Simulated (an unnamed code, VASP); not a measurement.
## One calculation of RbCl, two programs

```xyz
2
Lattice="0.0000 3.3171 3.3171 3.3171 0.0000 3.3171 3.3171 3.3171 0.0000" Properties=species:S:1:pos:R:3 pbc="T T T"
Rb    0.0000    0.0000    0.0000
Cl    3.3171    3.3171    3.3171
```

Change from the starting cell: volume scaled by 1.04.

Alike in both runs: task single point; functional LDA; k mesh 7 × 7 × 7; occupations fermi-dirac, width 0.05 eV; no spin polarisation.

|  | VASP | unnamed code |
| --- | --- | --- |
| version | VASP 6.6.1 | unnamed code |
| potentials or method | VASP PAW LDA potentials, release 64 (Rb_sv, Cl), cutoff 500 eV | all-electron LAPW, scalar-relativistic |

The unnamed code gave:

* gap on the k mesh at the Fermi level (eV): 4.48
* least direct gap on the mesh (eV): 4.48
* pressure (GPa): -1.9

Problem. Which values does VASP return?

Solution. gap on the k mesh at the Fermi level (eV): 4.49; least direct gap on the mesh (eV): 4.49; pressure (GPa): -1.9.

LDA's correlation is that of Perdew and Zunger in VASP and of Perdew and Wang (1992) in the unnamed code. The unnamed code ran all-electron here, and VASP with PAW potentials.

Cost of the runs:

|  | VASP | unnamed code |
| --- | --- | --- |
| wall time | not given | 3.8 s |
| run on | 1 core | 1 thread |
| processor | AMD EPYC 7R43 (Zen 3) | Arm Neoverse V1 |
| launch command | `mpirun -np 1 vasp_std > vasp.out` | `dft run input.yaml --threads 1 --pin off --max-ram 3072MiB --backend cpu --events-out ev --progress --plain --runs-dir out` |

Each time is that of a single run on a shared host, so it is rough. A time includes anything else that the run computed. The unnamed code was a development build. These times show the scale of the cost.
